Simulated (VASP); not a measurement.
Set up this calculation in VASP 6.6.1, as the native input.

| Quantity | Value |
| --- | --- |
| Task | single point |
| Functional | PBEsol |
| Potentials or basis | VASP PAW PBE potentials, release 64 (Co) |
| Cutoff | 600 eV |
| k mesh | 16 × 16 × 9 |
| Occupations | fermi-dirac, width 0.05 eV |
| Spin | collinear spin, ferromagnetic start |
| Starting moments | [2.5, 2.5] μB |
| Dipole correction | no |
| Further INCAR settings | ALGO = Normal; EDIFF = 1e-06; NBANDS = 20 |

The structure of Co lies in POSCAR:

```
Co
1.0
    2.5122336000      0.0000000000      0.0000000000
   -1.2561168000      2.1756612000      0.0000000000
    0.0000000000      0.0000000000      3.9832271346
Co
2
Direct
    0.6666666667      0.3333333333      0.2598600000
    0.3333333333      0.6666666667      0.7401400000
```

These files were run (other wordings do the same):

INCAR

```
SYSTEM = Co
ALGO     = Normal         ! electronic algorithm
EDIFF    = 1E-6           ! SCF threshold, eV
ENCUT    = 600            ! plane-wave cutoff, eV
GGA      = PS             ! functional
GGA_COMPAT= .False.      
ISIF     = 2              ! what is computed and relaxed
ISMEAR   = -1             ! smearing method
ISPIN    = 2              ! spin polarisation
LASPH    = .True.         ! aspherical terms in the spheres
LCHARG   = .False.        ! write CHGCAR
LMAXMIX  = 4              ! l up to which the mixer works
LORBIT   = 11             ! projections on sites
LREAL    = .False.        ! projectors in reciprocal space
LWAVE    = .False.        ! write WAVECAR
MAGMOM   = 2.5 2.5        ! initial moments
NBANDS   = 20             ! bands
NELM     = 200            ! most SCF steps
PREC     = Accurate       ! precision mode
SIGMA    = 0.05           ! smearing width, eV
```

KPOINTS

```
k-points
0
Gamma
  16 16 9
  0 0 0
```

Potentials or basis: VASP PAW PBE potentials, release 64 (Co).

Command:

```console
$ cat potpaw_PBE.64/Co/POTCAR > POTCAR
$ mpirun -np 1 vasp_std > vasp.out
```

Results of the run:

| Quantity | Value |
| --- | --- |
| Pressure | -10.6 GPa |
| Largest force | 0.524 eV/Å |
| Net moment | 3.17 μB per cell |
| Site moments | Co +1.60 μB |
| Valence electrons inside the program's atomic spheres | Co 8.27 |

Caveat: the stress differs along the axes, from -13 to -6 GPa; the PAW data sets were made with another functional, which shifts forces and pressure a little.

Wall time 2.6 min on 1 thread of Oxide Virtual Turin-like Processor, with other jobs on the host, peak memory 0.25 GiB.
